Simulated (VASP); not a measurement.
# KAsI3 (R3m) in VASP: single point with PBE

Aim: the single point of KAsI3 with PBE.

Program: VASP 6.6.1. These are calculated values, not measurements. Logs are shortened: lines on timing, memory, paths and dates and some standing lists are left out, and cuts for length are marked.

**1. The cell of the first run**

Symmetry: R3m, No. 160, trigonal system. Conventional cell: a = 8.354 Å, b = 8.354 Å, c = 10.605 Å, α = 90.00°, β = 90.00°, γ = 120.00°. I (site symmetry m) has 2 As at 2.75 to 3.25 Å within 3.6 Å. Within 5.7 Å of K (site symmetry 3m) lie 12 I at 4.18 to 4.31 Å and 8 As at 4.99 to 5.61 Å. As (site symmetry 3m) has 6 I at 2.75 to 3.25 Å within 3.6 Å.

**2. Single point, PBE**

File POSCAR:

```
KAsI3
1.0
    4.1771340000      2.4116650000      3.5349370000
   -4.1771340000      2.4116650000      3.5349370000
    0.0000000000     -4.8233400000      3.5349370000
I K As
3 1 1
Direct
    0.5069300000      0.9987400000      0.5069300000
    0.5069300000      0.5069300000      0.9987400000
    0.9987400000      0.5069300000      0.5069300000
    0.0100000000      0.0100000000      0.0100000000
    0.5394300000      0.5394300000      0.5394300000
```

File INCAR.step1:

```
ALGO = Normal
EDIFF = 1E-7
ENCUT = 520
GGA = PE
ISIF = 2
ISMEAR = -1
LASPH = T
LCHARG = T
LREAL = F
LWAVE = F
NBANDS = 26
NELM = 80
PREC = Accurate
SIGMA = 0.0524
```

File KPOINTS.step1:

```
k-points
0
Gamma
  6 6 6
```

File INCAR.step2:

```
ALGO = Normal
EDIFF = 1E-7
ENCUT = 520
GGA = PE
ICHARG = 11
ISIF = 2
ISMEAR = -5
LASPH = T
LCHARG = F
LORBIT = 10
LREAL = F
LWAVE = F
NEDOS = 2001
NELM = 80
PREC = Accurate
SIGMA = 0.0524
```

File KPOINTS.step2:

```
k-points
0
Gamma
  9 9 9
```

Potentials or basis: VASP PAW PBE potentials, release 64 (I, K_sv, As).

Run with:

```console
> cat potpaw_PBE.64/I/POTCAR potpaw_PBE.64/K_sv/POTCAR potpaw_PBE.64/As/POTCAR > POTCAR
> cp INCAR.step1 INCAR
> cp KPOINTS.step1 KPOINTS
> mpirun -np 1 vasp_std > vasp.out
> cp INCAR.step2 INCAR
> cp KPOINTS.step2 KPOINTS
> mpirun -np 1 vasp_std > vasp.out
```

OUTCAR:

```text
EDIFF = 1E-7
   ENCUT = 520
   GGA = PE
   ICHARG = 11
   ISIF = 2
   ISMEAR = -5
   LASPH = T
   LORBIT = 10
   LREAL = F
   NELM = 80
   PREC = Accurate

 ion  position               nearest neighbor table
   1  0.507  0.999  0.507-   5 2.75
   2  0.507  0.507  0.999-   5 2.75
   3  0.999  0.507  0.507-   5 2.75
   4  0.010  0.010  0.010-
   5  0.539  0.539  0.539-   1 2.75   3 2.75   2 2.75

  LATTYP: Found a trigonal (rhomboedric) cell.
 ALAT       =     5.9799963311
 COS(alpha) =     0.0241457107

  Lattice vectors:

 A1 = (   4.1771340000,   2.4116650000,   3.5349370000)
 A2 = (  -4.1771340000,   2.4116650000,   3.5349370000)
 A3 = (   0.0000000000,  -4.8233400000,   3.5349370000)

Analysis of symmetry for initial positions (statically):
=====================================================================
 Subroutine PRICEL returns:
 Original cell was already a primitive cell.

 Routine SETGRP: Setting up the symmetry group for a
 trigonal (rhombohedral) supercell.

 Subroutine GETGRP returns: Found  6 space group operations
 (whereof  6 operations were pure point group operations)
 out of a pool of 12 trial point group operations.

The static configuration has the point symmetry C_3v.

Analysis of symmetry for dynamics (positions and initial velocities):
=====================================================================
 Subroutine PRICEL returns:
 Original cell was already a primitive cell.

 Routine SETGRP: Setting up the symmetry group for a
 trigonal (rhombohedral) supercell.

 Subroutine GETGRP returns: Found  6 space group operations
 (whereof  6 operations were pure point group operations)
 out of a pool of 12 trial point group operations.

The dynamic configuration has the point symmetry C_3v.

 Subroutine INISYM returns: Found  6 space group operations
 (whereof  6 operations are pure point group operations),
 and found     1 'primitive' translations

----------------------------------------------------------------------------------------

                                     Primitive cell

  volume of cell :     213.6628

  direct lattice vectors                    reciprocal lattice vectors
     4.177134000  2.411665000  3.534937000     0.119699296  0.069108453  0.094296890
    -4.177134000  2.411665000  3.534937000    -0.119699296  0.069108453  0.094296890
     0.000000000 -4.823340000  3.534937000     0.000000000 -0.138216905  0.094296694

  length of vectors
     5.979996331  5.979996331  5.979999026     0.167319464  0.167319464  0.167319393

  position of ions in fractional coordinates (direct lattice)
     0.506930000  0.998740000  0.506930000
     0.506930000  0.506930000  0.998740000
     0.998740000  0.506930000  0.506930000
     0.010000000  0.010000000  0.010000000
     0.539430000  0.539430000  0.539430000

  ion indices of the primitive-cell ions
   primitive index   ion index
                 1           1
                 2           2
                 3           3
                 4           4
                 5           5

----------------------------------------------------------------------------------------

 KPOINTS: k-points

Automatic generation of k-mesh.
 Grid dimensions read from file:
 generate k-points for:    9    9    9

 Generating k-lattice:

  Cartesian coordinates                     Fractional coordinates (reciprocal lattice)
     0.013299922  0.007678717  0.010477432     0.111111111  0.000000000  0.000000000
    -0.013299922  0.007678717  0.010477432     0.000000000  0.111111111  0.000000000
     0.000000000 -0.015357434  0.010477410     0.000000000  0.000000000  0.111111111

  Length of vectors
     0.018591052  0.018591052  0.018591044

  Shift w.r.t. Gamma in fractional coordinates (k-lattice)
     0.000000000  0.000000000  0.000000000

 TETIRR: Found    369 inequivalent tetrahedra from     4374

 Subroutine IBZKPT returns following result:
 ===========================================

 Found     85 irreducible k-points:

 Following reciprocal coordinates:
            Coordinates               Weight
  0.000000  0.000000  0.000000      1.000000
  0.111111 -0.000000  0.000000      6.000000
  0.222222 -0.000000  0.000000      6.000000
  0.333333 -0.000000 -0.000000      6.000000
  0.444444 -0.000000  0.000000      6.000000
  0.111111  0.111111  0.000000      6.000000
[... 16 lines left out ...]
 -0.333333  0.333333  0.000000      6.000000
  0.444444  0.444444  0.000000      6.000000
 [... further k-points ...]
   k-points           NKPTS =     85   k-points in BZ     NKDIM =     85   number of bands    NBANDS=     21
   number of dos      NEDOS =   2001   number of ions     NIONS =      5
   total plane-waves  NPLWV = 110592
   dimension x,y,z NGX =    48 NGY =   48 NGZ =   48
   dimension x,y,z NGXF=    96 NGYF=   96 NGZF=   96
   ions per type =               3   1   1
   NGX,Y,Z   is equivalent  to a cutoff of  13.34, 13.34, 13.34 a.u.
   NGXF,Y,Z  is equivalent  to a cutoff of  26.69, 26.69, 26.69 a.u.
 SYSTEM =  unknown system
   PREC   = accura    normal or accurate (medium, high low for compatibility)
   ISTART =      0    job   : 0-new  1-cont  2-samecut
   ICHARG =     11    charge: 1-file 2-atom 10-const
   ISPIN  =      1    spin polarized calculation?
   LNONCOLLINEAR =      F non collinear calculations
   LSORBIT =      F    spin-orbit coupling
   LASPH  =      T    aspherical Exc in radial PAW
   ENCUT  =  520.0 eV  38.22 Ry    6.18 a.u.  11.12 11.12 11.12*2*pi/ulx,y,z
   NELM   =     80;   NELMIN=  2; NELMDL=  0     # of ELM steps
   EDIFF  = 0.1E-06   stopping-criterion for ELM
   LREAL  =      F    real-space projection
   EDIFFG = 0.1E-05   stopping-criterion for IOM
   NSW    =      0    number of steps for IOM
   IBRION =     -1    ionic relax: 0-MD 1-quasi-New 2-CG
   NFREE  =      0    steps in history (QN), initial steepest desc. (CG)
   ISIF   =      2    stress and relaxation
   ISYM   =      2    0-nonsym 1-usesym 2-fastsym
   POTIM  = 0.5000    time-step for ionic-motion
   TEBEG  =    0.0;   TEEND  =   0.0 temperature during run
   PSTRESS=    0.0 pullay stress
   NELECT =      35.0000    total number of electrons
   NUPDOWN=      -1.0000    fix difference up-down
   EMIN   =  10.00;   EMAX   =-10.00  energy-range for DOS
   EFERMI =   0.00;   METHOD = LEGACY
   ISMEAR =    -5;   SIGMA  =   0.05  broadening in eV -4-tet -1-fermi 0-gaus
   EFERMI_NEDOS =   21; number of points for ismear=-14 and -15
   IALGO  =     38    algorithm
   IMIX   =      4    mixing-type and parameters
     AMIX     =   0.40;   BMIX     =  1.00
     AMIX_MAG =   1.60;   BMIX_MAG =  1.00
  volume/ion in A,a.u.               =      42.73       288.37
  Fermi-wavevector in a.u.,A,eV,Ry     =   0.895752  1.692726 10.916933  0.802372
  Thomas-Fermi vector in A             =   2.018124
   LORBIT       =     10    0 simple, 1 ext, 2 COOP (PROOUT), +10 PAW based schemes
   GGA     = PE    functional components
   LHFCALC =     F    Hartree Fock is set to
   AEXX    =    0.0000 exact exchange contribution
   IVDW    =     0    specifies the selected vdW correction
   LEPSILON=     F    determine dielectric tensor
   LRPA    =     F    only Hartree local field effects (RPA)
 non-spin polarized calculation
 Fermi weights with tetrahedron method with Bloechl corrections
  energy-cutoff  :      520.00
  volume of cell :      213.66
 maximum number of plane-waves:      5777
 NGX is ok and might be reduce to    48

 number of electron      34.9999996 magnetization

 Free energy of the ion-electron system (eV)
  ---------------------------------------------------
  ext. energy  EPLUGINS =         0.00000000
  ---------------------------------------------------
  free energy    TOTEN  =       -13.06089984 eV

  energy without entropy =      -13.06089984  energy(sigma->0) =      -13.06089984

 E-fermi :   2.6162     XC(G=0):  -7.4733

 val. band max:        2.5936065741   @ k =   0.4444  -0.0000   0.0000
 cond. band min:       2.5263207346   @ k =  -0.4444   0.4444   0.2222
 fundamental gap:     -0.0672858395
 Fermi energy:         2.6161602587

 k-point     1 :       0.0000    0.0000    0.0000
  band No.  band energies     occupation
      1     -28.8718      2.00000
      2     -12.3284      2.00000
      3     -12.3235      2.00000
      4     -12.3235      2.00000
      5     -11.4801      2.00000
      6     -10.1646      2.00000
[... 13 lines left out ...]
     20       5.4253      0.00000
     21       5.4254      0.00000

 k-point     2 :       0.1111   -0.0000    0.0000
  band No.  band energies     occupation
      1     -28.8718      2.00000
      2     -12.3288      2.00000
      3     -12.3243      2.00000
      4     -12.3235      2.00000
      5     -11.4573      2.00000
      6     -10.1882      2.00000
[... 13 lines left out ...]
     20       5.2630      0.00000
     21       5.4616      0.00000

 k-point     3 :       0.2222   -0.0000    0.0000
  band No.  band energies     occupation
      1     -28.8718      2.00000
      2     -12.3304      2.00000
      3     -12.3255      2.00000
      4     -12.3234      2.00000
      5     -11.3946      2.00000
      6     -10.2536      2.00000
[... 13 lines left out ...]
     20       5.1302      0.00000
     21       5.5370      0.00000

 k-point     4 :       0.3333   -0.0000   -0.0000
  band No.  band energies     occupation
      1     -28.8718      2.00000
      2     -12.3330      2.00000
      3     -12.3259      2.00000
      4     -12.3233      2.00000
      5     -11.3119      2.00000
      6     -10.3410      2.00000
[... 13 lines left out ...]
     20       5.3211      0.00000
     21       5.5999      0.00000

 k-point     5 :       0.4444   -0.0000    0.0000
  band No.  band energies     occupation
      1     -28.8718      2.00000
      2     -12.3348      2.00000
      3     -12.3260      2.00000
      4     -12.3232      2.00000
      5     -11.2479      2.00000
      6     -10.4092      2.00000
[... 13 lines left out ...]
     20       5.6313      0.00000
     21       5.8533      0.00000

 k-point     6 :       0.1111    0.1111    0.0000
  band No.  band energies     occupation
      1     -28.8718      2.00000
      2     -12.3294      2.00000
      3     -12.3240      2.00000
      4     -12.3240      2.00000
      5     -11.4360      2.00000
      6     -10.1933      2.00000
[... 13 lines left out ...]
     20       5.1451      0.00000
     21       5.3805      0.00000

 k-point     7 :       0.2222    0.1111   -0.0000
  band No.  band energies     occupation
      1     -28.8718      2.00000
      2     -12.3308      2.00000
      3     -12.3251      2.00000
      4     -12.3238      2.00000
      5     -11.3748      2.00000
      6     -10.2505      2.00000
[... 13 lines left out ...]
     20       4.9667      0.00000
     21       5.4095      0.00000
[... 291 lines left out ...]
      1     -28.8718      2.00000
      2     -12.3323      2.00000
      3     -12.3268      2.00000
      4     -12.3242      2.00000
      5     -11.1515      2.00000
      6     -10.3397      2.00000
[... 13 lines left out ...]
     20       5.4454      0.00000
     21       5.9031      0.00000

 k-point    21 :       0.4444    0.3333    0.0000
  band No.  band energies     occupation
      1     -28.8718      2.00000
      2     -12.3324      2.00000
      3     -12.3274      2.00000
      4     -12.3241      2.00000
      5     -11.0837      2.00000
      6     -10.3914      2.00000
[... 13 lines left out ...]
     20       5.4733      0.00000
     21       6.1895      0.00000

 k-point    22 :      -0.4444    0.3333   -0.0000
  band No.  band energies     occupation
      1     -28.8718      2.00000
      2     -12.3320      2.00000
      3     -12.3281      2.00000
      4     -12.3240      2.00000
      5     -11.0780      2.00000
      6     -10.4091      2.00000
[... 13 lines left out ...]
     20       5.4815      0.00000
     21       6.2175      0.00000

 k-point    23 :      -0.3333    0.3333    0.0000
  band No.  band energies     occupation
      1     -28.8718      2.00000
      2     -12.3310      2.00000
      3     -12.3288      2.00000
      4     -12.3240      2.00000
      5     -11.1400      2.00000
      6     -10.3814      2.00000
[... 13 lines left out ...]
     20       5.4684      0.00000
     21       5.9494      0.00000

 k-point    24 :       0.4444    0.4444    0.0000
  band No.  band energies     occupation
      1     -28.8718      2.00000
      2     -12.3321      2.00000
      3     -12.3278      2.00000
      4     -12.3240      2.00000
      5     -11.0161      2.00000
      6     -10.3873      2.00000
[... 13 lines left out ...]
     20       5.4940      0.00000
     21       6.2401      0.00000

 [... further k-points ...]

------------------------ aborting loop because EDIFF is reached ----------------------------------------

  FORCE on cell =-STRESS in cart. coord.  units (eV):
  Direction    XX          YY          ZZ          XY          YZ          ZX
  --------------------------------------------------------------------------------------
  -------------------------------------------------------------------------------------
  Total        0.2885856      0.2885853     -0.2919157      0.0000000      0.0000003      0.0000000
  in kB        2.1639950      2.1639930     -2.1889665      0.0000000      0.0000021      0.0000000
  external PRESSURE =       0.7130072 kB  Pullay stress =       0.0000000 kB

 VOLUME and BASIS-vectors are now :
 -----------------------------------------------------------------------------
  energy-cutoff  :      520.00
  volume of cell :      213.66
      direct lattice vectors                 reciprocal lattice vectors
     4.177134000  2.411665000  3.534937000     0.119699296  0.069108453  0.094296890
    -4.177134000  2.411665000  3.534937000    -0.119699296  0.069108453  0.094296890
     0.000000000 -4.823340000  3.534937000     0.000000000 -0.138216905  0.094296694

 POSITION                                       TOTAL-FORCE (eV/Angst)
 -----------------------------------------------------------------------------------
     -2.05436      1.18608      7.11441        -0.316443      0.182698      0.253641
      0.00000     -2.37217      7.11441         0.000000     -0.365397      0.253641
      2.05436      1.18608      7.11441         0.316443      0.182698      0.253641
      0.00000     -0.00000      0.10605         0.000000     -0.000000      0.016197
      0.00000     -0.00001      5.72055         0.000000      0.000001     -0.777121
 -----------------------------------------------------------------------------------
    total drift:                               -0.000000     -0.000001     -0.001949

  FREE ENERGIE OF THE ION-ELECTRON SYSTEM (eV)
  ---------------------------------------------------
  free  energy   TOTEN  =       -13.0608998389 eV

  energy  without entropy=      -13.0608998389  energy(sigma->0) =      -13.06089984

 total charge

# of ion       s       p       d       tot
------------------------------------------
    1        1.522   2.730   0.022   4.274
    2        1.522   2.730   0.022   4.274
    3        1.522   2.730   0.022   4.274
    4        1.948   5.568   0.007   7.524
    5        1.357   1.190   0.042   2.588
--------------------------------------------------
tot          7.871  14.947   0.115  22.933
```

Wall time 7.1 min (1 thread of Intel Xeon Platinum 8259CL at 2.50GHz (Skylake/Cascade Lake), shared host); peak memory 0.59 GiB.

What came out:

| Property | Result |
| --- | --- |
| Valence electrons inside the program's atomic spheres | I 4.27; K 7.52; As 2.59 |

Levels at points of the mesh, in eV from the Fermi level:
```csv
k point,band 15,band 16,band 17,band 18,band 19,band 20
"(0.00, 0.00, 0.00)",-2.31,-2.31,-2.30,1.71,2.24,2.81
```

Caveat: spin-orbit coupling is left out, which moves the levels of the heavy elements; an odd number of electrons without spin polarisation forces a metal; a magnetic or distorted state may lie lower.
